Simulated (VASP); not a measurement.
# RbRe3Ru2 (P4/mmm) in VASP: single point with PBE

Aim: the single point of RbRe3Ru2 with PBE.

Everything below comes from runs of VASP 6.6.1. Logs are shortened: lines on timing, memory, paths and dates and some standing lists are left out, and cuts for length are marked.

### Step 1. The cell of the first run

The structure is tetragonal, space group P4/mmm (No. 123). The conventional cell has a = 3.292 Å, b = 3.292 Å, c = 11.036 Å, α = 90.00°, β = 90.00°, γ = 90.00°. Rb (site symmetry 4/mmm) has 4 Rb at 3.29 Å and 8 Re at 3.78 Å and 2 Ru at 3.95 Å within 4.3 Å. Within 3.3 Å of Re (site symmetry 4mm) lie 4 Ru at 2.52 Å and 5 Re at 2.54 to 3.29 Å. Within 3.4 Å of Re (site symmetry 4/mmm) lie 6 Re at 2.54 to 3.29 Å and 8 Ru at 2.81 Å. Within 3.3 Å of Ru (site symmetry 4mm) lie 8 Re at 2.52 to 2.81 Å and 5 Ru at 3.14 to 3.29 Å.

### Step 2. Single point, PBE

INCAR reads:

```
ALGO     = Normal         # electronic algorithm
EDIFF    = 1E-6           # SCF threshold, eV
ENCUT    = 560            # plane-wave cutoff, eV
GGA      = PE             # functional
GGA_COMPAT= False        
ISIF     = 2              # what is computed and relaxed
ISMEAR   = 0              # smearing method
LASPH    = True           # aspherical terms in the spheres
LCHARG   = True           # write CHGCAR
LELF     = True           # ELF
LREAL    = False          # projectors in reciprocal space
LVHAR    = True         
LWAVE    = False          # write WAVECAR
NBANDS   = 52             # bands
NELM     = 120            # most SCF steps
PREC     = Accurate       # precision mode
SIGMA    = 0.1            # smearing width, eV
```

KPOINTS reads:

```
k-points
0
Gamma
  12 12 4
```

POSCAR reads:

```
RbRe3Ru2
1.0
    3.2924556473      0.0000000000      0.0000000000
    0.0000000000      3.2924556473      0.0000000000
    0.0000000000      0.0000000000     11.0364915742
Rb Re Ru
1 3 2
Direct
    0.5000000000      0.5000000000      0.5000000000
    0.0000000000      0.0000000000      0.7696685391
    0.0000000000      0.0000000000      0.0000000000
    0.0000000000      0.0000000000      0.2303314609
    0.5000000000      0.5000000000      0.8579038688
    0.5000000000      0.5000000000      0.1420961312
```

Potentials or basis: VASP PAW PBE potentials, release 64 (Rb_sv, Re_sv_GW, Ru_sv).

Command:

```sh
cat potpaw_PBE.64/Rb_sv/POTCAR potpaw_PBE.64/Re_sv_GW/POTCAR potpaw_PBE.64/Ru_sv/POTCAR > POTCAR
mpirun -np 1 vasp_std > vasp.out
```

OUTCAR:

```text
EDIFF = 1E-6
   ENCUT = 560
   GGA = PE
   ISIF = 2
   ISMEAR = 0
   LASPH = True
   LREAL = False
   NELM = 120
   PREC = Accurate

 ion  position               nearest neighbor table
   1  0.500  0.500  0.500-   2 3.78   4 3.78   2 3.78   4 3.78   2 3.78   4 3.78   2 3.78   4 3.78
                             5 3.95   6 3.95
   2  0.000  0.000  0.770-   5 2.52   5 2.52   5 2.52   5 2.52   3 2.54   1 3.78   1 3.78   1 3.78
                             1 3.78
   3  0.000  0.000  0.000-   2 2.54   4 2.54   5 2.81   6 2.81   5 2.81   6 2.81   5 2.81   6 2.81
                             5 2.81   6 2.81
   4  0.000  0.000  0.230-   6 2.52   6 2.52   6 2.52   6 2.52   3 2.54   1 3.78   1 3.78   1 3.78
                             1 3.78
   5  0.500  0.500  0.858-   2 2.52   2 2.52   2 2.52   2 2.52   3 2.81   3 2.81   3 2.81   3 2.81
                             1 3.95
   6  0.500  0.500  0.142-   4 2.52   4 2.52   4 2.52   4 2.52   3 2.81   3 2.81   3 2.81   3 2.81
                             1 3.95

  LATTYP: Found a simple tetragonal cell.
 ALAT       =     3.2924556473
 C/A-ratio  =     3.3520547447

  Lattice vectors:

 A1 = (   3.2924556473,   0.0000000000,   0.0000000000)
 A2 = (   0.0000000000,   3.2924556473,   0.0000000000)
 A3 = (   0.0000000000,   0.0000000000,  11.0364915742)

Analysis of symmetry for initial positions (statically):
=====================================================================
 Subroutine PRICEL returns:
 Original cell was already a primitive cell.

 Routine SETGRP: Setting up the symmetry group for a
 simple tetragonal supercell.

 Subroutine GETGRP returns: Found 16 space group operations
 (whereof 16 operations were pure point group operations)
 out of a pool of 16 trial point group operations.

The static configuration has the point symmetry D_4h.

Analysis of symmetry for dynamics (positions and initial velocities):
=====================================================================
 Subroutine PRICEL returns:
 Original cell was already a primitive cell.

 Routine SETGRP: Setting up the symmetry group for a
 simple tetragonal supercell.

 Subroutine GETGRP returns: Found 16 space group operations
 (whereof 16 operations were pure point group operations)
 out of a pool of 16 trial point group operations.

The dynamic configuration has the point symmetry D_4h.

 Subroutine INISYM returns: Found 16 space group operations
 (whereof 16 operations are pure point group operations),
 and found     1 'primitive' translations

----------------------------------------------------------------------------------------

                                     Primitive cell

  volume of cell :     119.6385

  direct lattice vectors                    reciprocal lattice vectors
     3.292455647  0.000000000  0.000000000     0.303724668  0.000000000  0.000000000
     0.000000000  3.292455647  0.000000000     0.000000000  0.303724668  0.000000000
     0.000000000  0.000000000 11.036491574     0.000000000  0.000000000  0.090608505

  length of vectors
     3.292455647  3.292455647 11.036491574     0.303724668  0.303724668  0.090608505

  position of ions in fractional coordinates (direct lattice)
     0.500000000  0.500000000  0.500000000
     0.000000000  0.000000000  0.769668539
     0.000000000  0.000000000  0.000000000
     0.000000000  0.000000000  0.230331461
     0.500000000  0.500000000  0.857903869
     0.500000000  0.500000000  0.142096131

  ion indices of the primitive-cell ions
   primitive index   ion index
                 1           1
                 2           2
                 3           3
                 4           4
                 5           5
                 6           6

----------------------------------------------------------------------------------------

 KPOINTS: k-points

Automatic generation of k-mesh.
 Grid dimensions read from file:
 generate k-points for:   12   12    4

 Generating k-lattice:

  Cartesian coordinates                     Fractional coordinates (reciprocal lattice)
     0.025310389  0.000000000  0.000000000     0.083333333  0.000000000  0.000000000
     0.000000000  0.025310389  0.000000000     0.000000000  0.083333333  0.000000000
     0.000000000  0.000000000  0.022652126     0.000000000  0.000000000  0.250000000

  Length of vectors
     0.025310389  0.025310389  0.022652126

  Shift w.r.t. Gamma in fractional coordinates (k-lattice)
     0.000000000  0.000000000  0.000000000

 Subroutine IBZKPT returns following result:
 ===========================================

 Found     84 irreducible k-points:

 Following reciprocal coordinates:
            Coordinates               Weight
  0.000000  0.000000  0.000000      1.000000
  0.083333  0.000000  0.000000      4.000000
  0.166667  0.000000  0.000000      4.000000
  0.250000  0.000000  0.000000      4.000000
  0.333333  0.000000  0.000000      4.000000
  0.416667  0.000000  0.000000      4.000000
[... 16 lines left out ...]
  0.333333  0.333333  0.000000      4.000000
  0.416667  0.333333  0.000000      8.000000
 [... further k-points ...]
   k-points           NKPTS =     84   k-points in BZ     NKDIM =     84   number of bands    NBANDS=     52
   number of dos      NEDOS =    301   number of ions     NIONS =      6
   total plane-waves  NPLWV =  70560
   dimension x,y,z NGX =    28 NGY =   28 NGZ =   90
   dimension x,y,z NGXF=    56 NGYF=   56 NGZF=  180
   ions per type =               1   3   2
   NGX,Y,Z   is equivalent  to a cutoff of  14.14, 14.14, 13.56 a.u.
   NGXF,Y,Z  is equivalent  to a cutoff of  28.28, 28.28, 27.11 a.u.
 SYSTEM =  unknown system
   PREC   = accura    normal or accurate (medium, high low for compatibility)
   ISTART =      0    job   : 0-new  1-cont  2-samecut
   ICHARG =      2    charge: 1-file 2-atom 10-const
   ISPIN  =      1    spin polarized calculation?
   LNONCOLLINEAR =      F non collinear calculations
   LSORBIT =      F    spin-orbit coupling
   LASPH  =      T    aspherical Exc in radial PAW
   ENCUT  =  560.0 eV  41.16 Ry    6.42 a.u.   6.35  6.35 21.30*2*pi/ulx,y,z
   NELM   =    120;   NELMIN=  2; NELMDL= -5     # of ELM steps
   EDIFF  = 0.1E-05   stopping-criterion for ELM
   LREAL  =      F    real-space projection
   EDIFFG = 0.1E-04   stopping-criterion for IOM
   NSW    =      0    number of steps for IOM
   IBRION =     -1    ionic relax: 0-MD 1-quasi-New 2-CG
   NFREE  =      0    steps in history (QN), initial steepest desc. (CG)
   ISIF   =      2    stress and relaxation
   ISYM   =      2    0-nonsym 1-usesym 2-fastsym
   POTIM  = 0.5000    time-step for ionic-motion
   TEBEG  =    0.0;   TEEND  =   0.0 temperature during run
   PSTRESS=    0.0 pullay stress
   NELECT =      86.0000    total number of electrons
   NUPDOWN=      -1.0000    fix difference up-down
   EMIN   =  10.00;   EMAX   =-10.00  energy-range for DOS
   EFERMI =   0.00;   METHOD = LEGACY
   ISMEAR =     0;   SIGMA  =   0.10  broadening in eV -4-tet -1-fermi 0-gaus
   EFERMI_NEDOS =   21; number of points for ismear=-14 and -15
   IALGO  =     38    algorithm
   IMIX   =      4    mixing-type and parameters
     AMIX     =   0.40;   BMIX     =  1.00
     AMIX_MAG =   1.60;   BMIX_MAG =  1.00
  volume/ion in A,a.u.               =      19.94       134.56
  Fermi-wavevector in a.u.,A,eV,Ry     =   1.466507  2.771296 29.261254  2.150642
  Thomas-Fermi vector in A             =   2.582236
   LORBIT       =      0    0 simple, 1 ext, 2 COOP (PROOUT), +10 PAW based schemes
   GGA     = PE    functional components
   LHFCALC =     F    Hartree Fock is set to
   AEXX    =    0.0000 exact exchange contribution
   IVDW    =     0    specifies the selected vdW correction
   LEPSILON=     F    determine dielectric tensor
   LRPA    =     F    only Hartree local field effects (RPA)
 non-spin polarized calculation
 Gauss-broadening in eV      SIGMA  =   0.10
  energy-cutoff  :      560.00
  volume of cell :      119.64
 maximum number of plane-waves:      3628
 NGX is ok and might be reduce to    28

 number of electron      86.0000016 magnetization

 Free energy of the ion-electron system (eV)
  ---------------------------------------------------
  ext. energy  EPLUGINS =         0.00000000
  ---------------------------------------------------
  free energy    TOTEN  =       -56.04480920 eV

  energy without entropy =      -56.01831780  energy(sigma->0) =      -56.03156350

 E-fermi :   8.9035     XC(G=0): -11.6571

 val. band max:        8.9001858427   @ k =   0.3333   0.2500   0.0000
 cond. band min:       8.9074423346   @ k =   0.3333   0.2500   0.2500
 fundamental gap:      0.0072564919
 Fermi energy:         8.9035290757

 k-point     1 :       0.0000    0.0000    0.0000
  band No.  band energies     occupation
      1     -71.7023      2.00000
      2     -71.2903      2.00000
      3     -71.2870      2.00000
      4     -64.1854      2.00000
      5     -64.1821      2.00000
      6     -34.4189      2.00000
[... 44 lines left out ...]
     51      11.0935      0.00000
     52      11.7819      0.00000

 k-point     2 :       0.0833    0.0000    0.0000
  band No.  band energies     occupation
      1     -71.7020      2.00000
      2     -71.2900      2.00000
      3     -71.2865      2.00000
      4     -64.1853      2.00000
      5     -64.1820      2.00000
      6     -34.4190      2.00000
[... 44 lines left out ...]
     51      11.2623      0.00000
     52      11.8311      0.00000

 k-point     3 :       0.1667    0.0000    0.0000
  band No.  band energies     occupation
      1     -71.7014      2.00000
      2     -71.2892      2.00000
      3     -71.2858      2.00000
      4     -64.1852      2.00000
      5     -64.1817      2.00000
      6     -34.4304      2.00000
[... 44 lines left out ...]
     51      11.4255      0.00000
     52      11.4605      0.00000
[... 1046 lines left out ...]
 k-point    23 :       0.3333    0.3333    0.0000
  band No.  band energies     occupation
      1     -71.6975      2.00000
      2     -71.2842      2.00000
      3     -71.2809      2.00000
      4     -64.1819      2.00000
      5     -64.1781      2.00000
      6     -34.5451      2.00000
[... 44 lines left out ...]
     51      11.6756      0.00000
     52      12.1386      0.00000

 k-point    24 :       0.4167    0.3333    0.0000
  band No.  band energies     occupation
      1     -71.6970      2.00000
      2     -71.2836      2.00000
      3     -71.2803      2.00000
      4     -64.1812      2.00000
      5     -64.1774      2.00000
      6     -34.5531      2.00000
[... 44 lines left out ...]
     51      11.8831      0.00000
     52      12.0010      0.00000

 [... further k-points ...]
[... 5 lines left out ...]
  --------------------------------------------------------------------------------------
  -------------------------------------------------------------------------------------
  Total       -0.4636486     -0.4636486     -0.4197145      0.0000000     -0.0000000      0.0000000
  in kB       -6.2091001     -6.2091001     -5.6207427      0.0000000     -0.0000000      0.0000000
  external PRESSURE =      -6.0129810 kB  Pullay stress =       0.0000000 kB

 VOLUME and BASIS-vectors are now :
 -----------------------------------------------------------------------------
  energy-cutoff  :      560.00
  volume of cell :      119.64
      direct lattice vectors                 reciprocal lattice vectors
     3.292455647  0.000000000  0.000000000     0.303724668  0.000000000  0.000000000
     0.000000000  3.292455647  0.000000000     0.000000000  0.303724668  0.000000000
     0.000000000  0.000000000 11.036491574     0.000000000  0.000000000  0.090608505

 POSITION                                       TOTAL-FORCE (eV/Angst)
 -----------------------------------------------------------------------------------
      1.64623      1.64623      5.51825         0.000000      0.000000      0.000000
      0.00000      0.00000      8.49444         0.000000     -0.000000      0.006380
      0.00000      0.00000      0.00000         0.000000      0.000000      0.000000
      0.00000      0.00000      2.54205        -0.000000      0.000000     -0.006380
      1.64623      1.64623      9.46825         0.000000      0.000000     -0.001747
      1.64623      1.64623      1.56824         0.000000     -0.000000      0.001747
 -----------------------------------------------------------------------------------
    total drift:                                0.000000      0.000000      0.000000

  FREE ENERGIE OF THE ION-ELECTRON SYSTEM (eV)
  ---------------------------------------------------
  free  energy   TOTEN  =       -56.0448091971 eV

  energy  without entropy=      -56.0183177990  energy(sigma->0) =      -56.03156350
```

Wall time 9.7 min (1 thread of AMD EPYC 9R45 (Zen 5), shared host); peak memory 0.58 GiB.

Results:

| Quantity | Value |
| --- | --- |
| Free energy | -56.0448 eV |
| Pressure | -0.6 GPa |
| Largest force | 0.006 eV/Å |
| Band gap on the k mesh | zero (bands 43 and 44 overlap by 1.34 eV) |

Forces on the atoms (eV/Å):
```
Rb   0.000  0.000  0.000
Re   0.000  0.000  0.006
Re   0.000  0.000  0.000
Re   0.000  0.000 -0.006
Ru   0.000  0.000 -0.002
Ru   0.000  0.000  0.002
```

Caveat: spin-orbit coupling is left out, which moves the levels of the heavy elements.
